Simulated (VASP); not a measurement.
The system is Cs4La3B.

```
Cs La B
1.0
     3.80446   -4.04878    0.00000
     3.80446    4.04878    0.00000
     0.00000    0.00000   12.17778
Cs La B
4 3 1
Direct
  0.00000 0.50000 0.20125
  0.50000 0.00000 0.79875
  0.00000 0.50000 0.79875
  0.50000 0.00000 0.20125
  0.00000 0.50000 0.50000
  0.50000 0.00000 0.50000
  0.50000 0.50000 0.50000
  0.00000 0.00000 0.50000
```

The cell was generated, and may not be a known phase.

- Program: VASP 6.6.1
- Task: relaxation of cell and atoms
- Functional: PBE
- Potentials or basis: VASP PAW PBE potentials, release 64 (Cs_sv, La, B)
- Cutoff: 600 eV
- k mesh: 3 × 3 × 2
- Occupations: gaussian, width 0.2 eV
- Spin: no spin polarisation

At the start: pressure 3.3 GPa; volume 46.89 Å³/atom.

Question: How do energy, volume and symmetry change on relaxing?

Answer: Over 6 steps the energy falls by 99.0 meV/atom and the volume is 56.82 Å³/atom (+21.2 %); space group Cmmm (No. 65, to 0.1 Å) before and after.

Step by step:
```
step  energy change (eV)  largest force (eV/Å)  pressure (GPa)  volume (Å³)
   1              0.0000                0.1053            3.34       375.16
   2             -0.7413                0.1074            0.43       430.24
   3             -0.7492                0.1057            0.07       441.06
   4             -0.7506                0.1063            0.17       438.04
   5             -0.7697                0.0815            0.11       442.69
   6             -0.7917                0.0276           -0.02       454.56
```

Final structure:
```xyz
8
Lattice="4.1543 -4.3038 0.0000 4.1543 4.3038 0.0000 0.0000 0.0000 12.7119" Properties=species:S:1:pos:R:3 pbc="T T T"
Cs    2.0772    2.1519    2.5328
Cs    2.0772   -2.1519   10.1792
Cs    2.0772    2.1519   10.1792
Cs    2.0772   -2.1519    2.5328
La    2.0772    2.1519    6.3560
La    2.0772   -2.1519    6.3560
La    4.1543    0.0000    6.3560
B     0.0000    0.0000    6.3560
```

Caveat: the k points lie up to 0.35 Å⁻¹ apart in the final cell; the volume moved by over 15 % at a fixed basis, so the end points are rough.

Cost: the PBE cell relaxation behind this (8 atoms in its input) needed 33 min of wall time on one MPI rank of Intel Xeon 6975P-C (Granite Rapids). The command was `mpirun -np 1 vasp_std > vasp.out`. The host was shared with other jobs, which can slow a run.
